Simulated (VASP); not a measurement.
## Mg: single point with PBE

Crystal: Mg.

```
Mg
1.0
    -1.60086    2.25266    1.61082
     1.60994   -2.26113    1.58977
     1.59048    2.26882   -1.59880
Mg
1
Direct
  0.00000 0.00000 0.00000
```

This isn't the form of Mg at room conditions, which is hcp.

```json
{
  "Program": "VASP 6.6.1",
  "Task": "single point",
  "Functional": "PBE",
  "Potentials or basis": "VASP PAW PBE potentials, release 64 (Mg)",
  "Cutoff": "520 eV",
  "k mesh": "14 × 14 × 14",
  "Occupations": "gaussian, width 0.15 eV",
  "Spin": "no spin polarisation"
}
```

- Pressure: -0.1 GPa
- Band gap on the k mesh: zero (bands 1 and 2 overlap by 2.30 eV)

Levels at points of the mesh, in eV from the Fermi level:
| k point | band 1 | band 2 | band 3 | band 4 | band 5 |
| --- | --- | --- | --- | --- | --- |
| (0.00, 0.00, 0.00) | -6.87 | 12.31 | 12.31 | 12.32 | 14.20 |
| (0.50, 0.00, 0.00) | -1.68 | -1.28 | 11.22 | 11.24 | 12.00 |
| (0.00, 0.50, 0.00) | -0.21 | 0.80 | 6.09 | 6.91 | 6.92 |
| (0.50, 0.50, 0.00) | -1.68 | -1.27 | 11.22 | 11.24 | 12.00 |
| (0.00, 0.00, 0.50) | -1.68 | -1.28 | 11.22 | 11.24 | 12.00 |
| (0.50, 0.50, 0.50) | -0.20 | 0.81 | 6.08 | 6.90 | 6.90 |

Run time: 74 s on 1 thread of AMD EPYC 7R43 64-Core Processor (Zen 3) (shared host), peak memory 0.2 GiB.
